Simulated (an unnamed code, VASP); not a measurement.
## One calculation of Zr, two programs

The input INCAR:

```
ALGO = Normal
EDIFF = 1E-7
EDIFFG = -0.01
ENCUT = 500
GGA = RE
GGA_COMPAT = False
IBRION = 2
ISIF = 3
ISMEAR = -1
LASPH = True
LCHARG = False
LREAL = False
LWAVE = False
NELM = 120
NELMIN = 4
NSW = 80
PREC = Accurate
SIGMA = 0.1
```

The input KPOINTS:

```
k-points
0
Gamma
  11 11 11
```

Contents of POSCAR:

```
Zr
1.0
    2.9295905682      0.0000000000      0.0000000000
    0.0000000000      2.9295905682      0.0000000000
    0.0000000000      0.0000000000      2.9295905682
Zr
1
Direct
    0.0000000000      0.0000000000      0.0000000000
```

Input for the unnamed code:

```yaml
crystal:
  lattice:
    - [2.9295905682, 0.0, 0.0]
    - [0.0, 2.9295905682, 0.0]
    - [0.0, 0.0, 2.9295905682]
  atoms:
    - { symbol: Zr, position: [0.0, 0.0, 0.0] }
hamiltonian:
  xc: revpbe
  pseudopotentials:
    kind: paw
    paw:
      Zr: "pseudopotentials/Zr.paw"
basis:
  ecutwfc: 420
  fft_grid_basis: typed
kpoints:
  mp_grid: { grid: [11, 11, 11], shift: [0, 0, 0] }
magnetization:
  spin_polarized: false
scf:
  occupations: { method: fermi_dirac, width: 0.1 }
relax:
  max_steps: 60
  f_tol: 0.01
  cell: {}
```

Alike in both runs: task relaxation of cell and atoms; functional revPBE; k mesh 11 × 11 × 11; occupations fermi-dirac, width 0.1 eV; no spin polarisation.

|  | VASP | unnamed code |
| --- | --- | --- |
| version | VASP 6.6.1 | unnamed code |
| potentials or method | VASP PAW PBE potentials, release 64 (Zr_sv) | plane waves (420 eV) with PAW, scalar-relativistic |
| plane-wave cutoff (eV) | 500 | 420 |
| valence electrons in the cell | 12 | 12 |

```tsv
	VASP	unnamed code	unnamed code less VASP
relaxed volume (Å³/atom)	25.27	25.25	-0.019
relaxed length of the cell vector where the two differ most in proportion (Å)	2.934	2.934	-0.0007
```

VASP's potentials were made for PBE, not for revPBE.

How long it took:

|  | unnamed code | VASP |
| --- | --- | --- |
| wall time | 1.3 s | not given |
| run on | 2 threads | 1 core |
| processor | Arm Neoverse V2 | AMD EPYC (Zen 3) |
| launch command | not recorded | `mpirun -np 1 vasp_std > vasp.out` |

Each run was timed once on a host shared with other jobs, which can slow it. The unnamed code's time covers its whole relaxation, of 4 steps. The unnamed code was a development build.
